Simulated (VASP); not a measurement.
# Sb (P-3m1) in VASP: further runs, part 2 of 2

VASP 6.6.1. The steps go on from the part before.

## (3) Relaxation of cell and atoms, PBE

Input file INCAR:

```
PREC     = Accurate       # precision mode
ENCUT    = 500            # plane-wave cutoff, eV
EDIFF    = 1E-7           # SCF threshold, eV
ISMEAR   = -1             # smearing method
SIGMA    = 0.15           # smearing width, eV
LREAL    = False          # projectors in reciprocal space
LASPH    = True           # aspherical terms in the spheres
NELM     = 120            # most SCF steps
ALGO     = Normal         # electronic algorithm
ISIF     = 3              # what is computed and relaxed
LWAVE    = False          # write WAVECAR
LCHARG   = False          # write CHGCAR
GGA      = PE             # functional
IBRION   = 2              # ionic algorithm
NSW      = 80             # ionic steps
EDIFFG   = -0.001         # ionic threshold
GGA_COMPAT= False        
NELMIN   = 4
```

Input file KPOINTS:

```
regular mesh
0
Gamma
  12 12 6
```

Input file POSCAR:

```
Sb
1.0
    4.2524400684     -0.0000000289      0.0000000000
   -2.1262200092      3.6827211418      0.0000000000
    0.0000000000      0.0000000000      9.7057662000
Sb
4
Direct
    0.0000000000      0.0000000000      0.7892080000
    0.0000000000      0.0000000000      0.2107920000
    0.3333333333      0.6666666667      0.6269890000
    0.6666666667      0.3333333333      0.3730110000
```

Potentials or basis: VASP PAW PBE potentials, release 64 (Sb).

Started as:

```bash
cat potpaw_PBE.64/Sb/POTCAR > POTCAR
mpirun -np 1 vasp_std > vasp.out
```

Wall time 57 min (1 thread of Oxide Virtual Turin-like, shared host); peak memory 0.35 GiB.

The run converged. Its results:

```
Free energy                           : -16.3556 eV
Relaxed volume                        : 37.68 Å³/atom
Relaxed cell                          : a = 4.250 Å, b = 4.250 Å, c = 9.638 Å, α = 90.00°, β = 90.00°, γ = 120.00°
Space group after relaxing (to 0.1 Å) : P-3m1 (No. 164)
Energy gained by relaxing             : 0.2 meV/atom
Ionic steps                           : 41
Pressure after relaxing               : 0.0 GPa
Band gap on the k mesh                : zero (bands 10 and 11 overlap by 0.36 eV)
```

The path:
```csv
step,energy change (eV),largest force (eV/Å),pressure (GPa),volume (Å³)
1,0.0000,0.0567,0.06,152.00
3,-0.0003,0.0129,-0.07,152.25
5,-0.0005,0.0089,0.00,151.79
7,-0.0005,0.0070,0.00,151.72
9,-0.0006,0.0235,-0.04,151.31
11,-0.0006,0.0169,-0.01,151.10
13,-0.0006,0.0143,0.01,151.01
15,-0.0006,0.0113,0.01,151.04
17,-0.0007,0.0120,0.00,151.18
19,-0.0007,0.0060,-0.03,151.28
21,-0.0007,0.0036,-0.01,151.18
23,-0.0007,0.0030,0.00,151.16
25,-0.0007,0.0074,0.01,151.11
27,-0.0007,0.0037,-0.02,151.14
29,-0.0007,0.0046,-0.01,151.02
31,-0.0008,0.0061,0.00,150.80
33,-0.0008,0.0038,-0.01,150.76
35,-0.0008,0.0026,0.01,150.69
37,-0.0008,0.0042,0.00,150.70
39,-0.0008,0.0006,0.01,150.71
41,-0.0008,0.0002,0.00,150.74
```

Final structure:
```yaml
crystal:
  lattice:
    - [4.24956, 0.00000, 0.00000]
    - [-2.12478, 3.68022, 0.00000]
    - [0.00000, 0.00000, 9.63828]
  atoms:
    - { symbol: Sb, position: [0.00000, 0.00000, 0.79197] }
    - { symbol: Sb, position: [0.00000, 0.00000, 0.20803] }
    - { symbol: Sb, position: [0.33333, 0.66667, 0.62762] }
    - { symbol: Sb, position: [0.66667, 0.33333, 0.37238] }
```

Levels at points of the mesh, in eV from the Fermi level:
```tsv
k point	band 8	band 9	band 10	band 11	band 12	band 13
(0.00, 0.00, 0.00)	-1.13	-1.13	-0.09	0.44	1.20	1.20
(0.50, 0.00, 0.00)	-2.37	-2.23	-1.75	0.49	0.96	1.56
(0.00, 0.00, 0.50)	-1.08	-1.08	-0.94	0.53	1.08	1.08
(0.50, 0.00, 0.50)	-2.92	-2.30	-1.31	0.19	1.02	1.74
```

Caveat: spin-orbit coupling is left out, which moves the levels of the heavy elements.

## (4) Single point, PBE

Input file INCAR:

```
SYSTEM = Sb
  ALGO = Normal
  EDIFF = 1E-7
  ENCUT = 520
  GGA = PE
  ISIF = 2
  ISMEAR = 0
  LASPH = .TRUE.
  LCHARG = .FALSE.
  LREAL = .FALSE.
  LWAVE = .FALSE.
  NBANDS = 18
  NELM = 100
  PREC = Accurate
  SIGMA = 0.1
```

Input file KPOINTS:

```
k-points
0
G
  6 6 2
  0 0 0
```

Input file POSCAR:

```
Sb
1.0
    4.2524401000      0.0000000000      0.0000000000
   -2.1262200000      3.6827211000      0.0000000000
    0.0000000000      0.0000000000      9.7057662000
Sb
4
Direct
    0.0000000000      0.0000000000      0.7892080000
    0.0000000000      0.0000000000      0.2107920000
    0.3333333000      0.6666667000      0.6269890000
    0.6666667000      0.3333333000      0.3730110000
```

Started as:

```bash
cat potpaw_PBE.64/Sb/POTCAR > POTCAR
mpirun -np 1 vasp_std > vasp.out
```

Wall time 67 s (1 thread of AMD EPYC 9755, shared host); peak memory 0.2 GiB.

Results (log left out):

```
Free energy   : -16.3296 eV
Pressure      : 0.2 GPa
Largest force : 0.018 eV/Å
```

Forces on the atoms (eV/Å):
```
Sb   0.000  0.000 -0.012
Sb   0.000  0.000  0.012
Sb   0.000  0.000 -0.018
Sb   0.000  0.000  0.018
```

Stress tensor (GPa, compression positive):
```
 0.30  0.00  0.00
 0.00  0.30  0.00
 0.00  0.00 -0.08
```

Levels at points of the mesh, in eV from the Fermi level:
```
           k point  band 7  band 8  band 9  band 10  band 11  band 12  band 13  band 14
(0.00, 0.00, 0.00)   -1.33   -1.14   -1.14    -0.10     0.39     1.21     1.21     1.81
(0.50, 0.00, 0.00)   -2.96   -2.39   -2.25    -1.70     0.48     1.00     1.61     1.62
(0.00, 0.00, 0.50)   -1.29   -1.09   -1.09    -0.90     0.48     1.10     1.10     1.74
(0.50, 0.00, 0.50)   -3.05   -2.92   -2.31    -1.30     0.20     1.05     1.73     1.85
```

Caveat: spin-orbit coupling is left out, which moves the levels of the heavy elements.

## (5) Single point, PBE

Input file INCAR:

```
ALGO = Fast
EDIFF = 1E-6
ENCUT = 520
GGA = PE
ISIF = 2
ISMEAR = 0
LASPH = T
LCHARG = T
LELF = T
LREAL = F
LVHAR = T
LWAVE = F
NBANDS = 18
NELM = 100
PREC = Accurate
SIGMA = 0.01
```

Input file KPOINTS:

```
k-points
0
Gamma
  12 12 4
```

Input file POSCAR:

```
Sb
1.0
    4.2524400684     -0.0000000289      0.0000000000
   -2.1262200092      3.6827211418      0.0000000000
    0.0000000000      0.0000000000      9.7057662000
Sb
4
Direct
    0.0000000000      0.0000000000      0.7892080000
    0.0000000000      0.0000000000      0.2107920000
    0.3333333333      0.6666666667      0.6269890000
    0.6666666667      0.3333333333      0.3730110000
```

Started as:

```bash
cat potpaw_PBE.64/Sb/POTCAR > POTCAR
mpirun -np 1 vasp_std > vasp.out
```

Run time: 4.3 min. Hardware: 1 thread of AMD EPYC 9755, shared host; peak memory 0.3 GiB.

It converged, with:

| Property | Result |
| --- | --- |
| Free energy | -16.3297 eV |
| Pressure | 0.1 GPa |
| Largest force | 0.066 eV/Å |
| Band gap on the k mesh | zero (bands 10 and 11 overlap by 0.32 eV) |

Forces on the atoms (eV/Å):
```
Sb   0.000  0.000  0.057
Sb   0.000  0.000 -0.057
Sb   0.000  0.000 -0.066
Sb   0.000  0.000  0.066
```

Levels at points of the mesh, in eV from the Fermi level:
| k point | band 8 | band 9 | band 10 | band 11 | band 12 | band 13 |
| --- | --- | --- | --- | --- | --- | --- |
| (0.00, 0.00, 0.00) | -1.24 | -1.24 | -0.20 | 0.30 | 1.11 | 1.11 |
| (0.50, 0.00, 0.00) | -2.48 | -2.35 | -1.80 | 0.39 | 0.91 | 1.51 |
| (0.00, 0.00, 0.50) | -1.19 | -1.19 | -0.99 | 0.38 | 1.00 | 1.00 |
| (0.50, 0.00, 0.50) | -3.03 | -2.41 | -1.40 | 0.10 | 0.95 | 1.63 |

Caveat: spin-orbit coupling is left out, which moves the levels of the heavy elements.

## (6) Single point, PBE

Input file INCAR:

```
PREC = Accurate
ENCUT = 520
EDIFF = 1E-6
ISMEAR = 0
SIGMA = 0.1
LREAL = False
LASPH = True
NELM = 100
ALGO = Fast
ISIF = 2
LWAVE = False
LCHARG = False
GGA = PE
NBANDS = 18
```

Input file KPOINTS:

```
regular mesh
0
Gamma
  12 12 6
```

POSCAR is that of step 5.

Potentials or basis: VASP PAW PBE potentials, release 64 (Sb).

Started as:

```bash
cat potpaw_PBE.64/Sb/POTCAR > POTCAR
mpirun -np 1 vasp_std > vasp.out
```

It took 5.9 min on 1 thread of AMD EPYC 9755, shared host; peak memory 0.34 GiB.

Results (log left out):

| Property | Result |
| --- | --- |
| Free energy | -16.3314 eV |
| Pressure | 0.1 GPa |
| Largest force | 0.058 eV/Å |
| Band gap on the k mesh | zero (bands 10 and 11 overlap by 0.32 eV) |

Forces in eV/Å, atoms in the order of the input:
```
Sb   0.000  0.000  0.057
Sb   0.000  0.000 -0.057
Sb   0.000  0.000 -0.058
Sb   0.000  0.000  0.058
```

Levels at points of the mesh, in eV from the Fermi level:
| k point | band 7 | band 8 | band 9 | band 10 | band 11 | band 12 | band 13 | band 14 |
| --- | --- | --- | --- | --- | --- | --- | --- | --- |
| (0.00, 0.00, 0.00) | -1.41 | -1.22 | -1.22 | -0.18 | 0.32 | 1.13 | 1.13 | 1.73 |
| (0.50, 0.00, 0.00) | -3.04 | -2.46 | -2.33 | -1.78 | 0.41 | 0.92 | 1.53 | 1.54 |
| (0.00, 0.00, 0.50) | -1.37 | -1.17 | -1.17 | -0.97 | 0.40 | 1.02 | 1.02 | 1.65 |
| (0.50, 0.00, 0.50) | -3.13 | -3.01 | -2.39 | -1.38 | 0.12 | 0.97 | 1.65 | 1.77 |

Caveat: spin-orbit coupling is left out, which moves the levels of the heavy elements.

## (7) The runs side by side

```csv
task,cell,k mesh,cutoff (eV),smearing,gap on the mesh (eV),pressure (GPa),relaxed volume (Å³/atom),largest force (eV/Å)
relaxation of cell and atoms,"relaxed from a = 4.252, b = 4.252, c = 9.706 Å, angles 90.0, 90.0, 120.0°, 4 atoms",12 × 12 × 6,600,gaussian 0.1 eV,none,0.0,38.03,0.01
relaxation of cell and atoms,"relaxed from a = 4.252, b = 4.252, c = 9.706 Å, angles 90.0, 90.0, 120.0°, 4 atoms",12 × 12 × 6,500,fermi-dirac 0.15 eV,none,0.0,37.68,-
single point,"a = 4.252, b = 4.252, c = 9.706 Å, angles 90.0, 90.0, 120.0°, 4 atoms",6 × 6 × 2,520,gaussian 0.1 eV,-,0.2,-,0.02
single point,"a = 4.252, b = 4.252, c = 9.706 Å, angles 90.0, 90.0, 120.0°, 4 atoms",12 × 12 × 4,520,gaussian 0.01 eV,none,0.1,-,0.07
single point,"a = 4.252, b = 4.252, c = 9.706 Å, angles 90.0, 90.0, 120.0°, 4 atoms",12 × 12 × 6,520,gaussian 0.1 eV,none,0.1,-,0.06
```

Alike in all rows: level PBE; potentials or basis VASP PAW PBE potentials, release 64 (Sb); no spin polarisation.

Caveats: spin-orbit coupling is left out, which moves the levels of the heavy elements.

Total energies depend on the potentials used, so only differences within one code and one set of settings carry meaning.
